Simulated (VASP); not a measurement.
## BeCdS4: single point with PBE

The system is BeCdS4.

```xyz
6
Lattice="3.9415 0.0000 0.0000 0.0000 3.9415 0.0000 0.0000 0.0000 7.0318" Properties=species:S:1:pos:R:3 pbc="T T T"
Be    1.9707    1.9707    3.5159
Cd    0.0000    0.0000    0.0000
S     1.9707    0.0000    5.0604
S     0.0000    1.9707    1.9714
S     1.9707    0.0000    1.9714
S     0.0000    1.9707    5.0604
```

The cell was generated, and may not be a known phase.

```yaml
Program: VASP 6.6.1
Task: single point
Functional: PBE
Potentials_or_basis: VASP PAW PBE potentials, release 64 (Be, Cd, S)
Cutoff: 600 eV
k_mesh: 4 × 4 × 3
Occupations: gaussian, width 0.2 eV
Spin: no spin polarisation
Dipole_correction: no
Further_INCAR_settings: ALGO = Normal; EDIFF = 1e-06; NBANDS = 28
```

```yaml
Pressure: 0.6 GPa
Largest_force: 0.008 eV/Å
Band_gap_on_the_k_mesh: zero (bands 19 and 20 overlap by 3.73 eV)
```

Forces in eV/Å, atoms in the order of the input:
```
Be   0.000  0.000  0.000
Cd   0.000  0.000  0.000
S    0.000  0.000 -0.008
S    0.000  0.000  0.008
S    0.000  0.000  0.008
S    0.000  0.000 -0.008
```

Levels at points of the mesh, in eV from the Fermi level:
```
           k point  band 16  band 17  band 18  band 19  band 20  band 21
(0.00, 0.00, 0.00)    -1.88     0.24     0.38     0.38     0.74     1.29
(0.50, 0.00, 0.00)    -2.59    -2.35    -2.33    -1.83    -1.38    -0.96
(0.50, 0.50, 0.00)    -0.70    -0.70     0.16     1.27     1.87     2.11
```

It took 36 s on 1 thread of Intel(R) Xeon(R) Processor (Emerald Rapids), on a shared host, peak memory 0.24 GiB.

Caveat: the k points lie up to 0.40 Å⁻¹ apart, too coarse for converged energies and pressures of a metal.
